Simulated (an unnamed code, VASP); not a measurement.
**SiC: VASP beside the unnamed code**

```
Si C
1.0
    -3.09177    0.00000    0.00000
     1.54588   -2.67755    0.00000
    -3.09192    1.78512   10.14804
Si C
4 4
Cartesian
  -1.5459 -0.8925 9.1944
  -1.5459 -0.8925 4.1204
  0.0000 -1.7850 1.5834
  0.0000 -1.7850 6.6574
  -1.5459 -0.8925 0.9536
  -1.5459 -0.8925 6.0276
  0.0000 -1.7850 3.4906
  0.0000 -1.7850 8.5646
```

Alike in both runs: task single point; functional PBE; k mesh 10 × 10 × 3; occupations gaussian, width 0.05 eV; no spin polarisation.

|  | VASP | unnamed code |
| --- | --- | --- |
| version | VASP 6.6.1 | unnamed code |
| potentials or method | VASP PAW PBE potentials, release 64 (Si, C) | scalar-relativistic, plane waves, PAW |
| plane-wave cutoff (eV) | 520 | 420 |
| valence electrons in the cell | 32 | 32 |

|  | VASP | unnamed code | unnamed code less VASP |
| --- | --- | --- | --- |
| gap on the k mesh at the Fermi level (eV) | 0.56 | 0.57 | +0.003 |
| least direct gap on the mesh (eV) | 1.05 | 1.05 | +0.008 |
| pressure (GPa) | 0.1 | 0.1 | +0.02 |
| traceless stress, the component that is largest in VASP (GPa) | 11.54 | 11.57 | +0.030 |
| rms of the force components (eV/Å) | 0.450 | 0.451 | +0.0005 |

Atom by atom the forces differ by 0.004 eV/Å (rms over components).

How long it took:

|  | VASP | unnamed code |
| --- | --- | --- |
| wall time | not given | 4.8 s |
| run on | 1 core | 2 threads |
| processor | Intel Xeon 6975P-C (Granite Rapids) | Intel Xeon 6975P-C (Granite Rapids) |
| launch command | `mpirun -np 1 vasp_std > vasp.out` | `dft run input.yaml --threads 2 --pin off --max-ram 5120MiB --backend cpu --events-out ev --progress --plain --runs-dir out` |

Each time is that of a single run on a shared host, so it is rough. A time includes anything else that the run computed. The unnamed code was a development build.
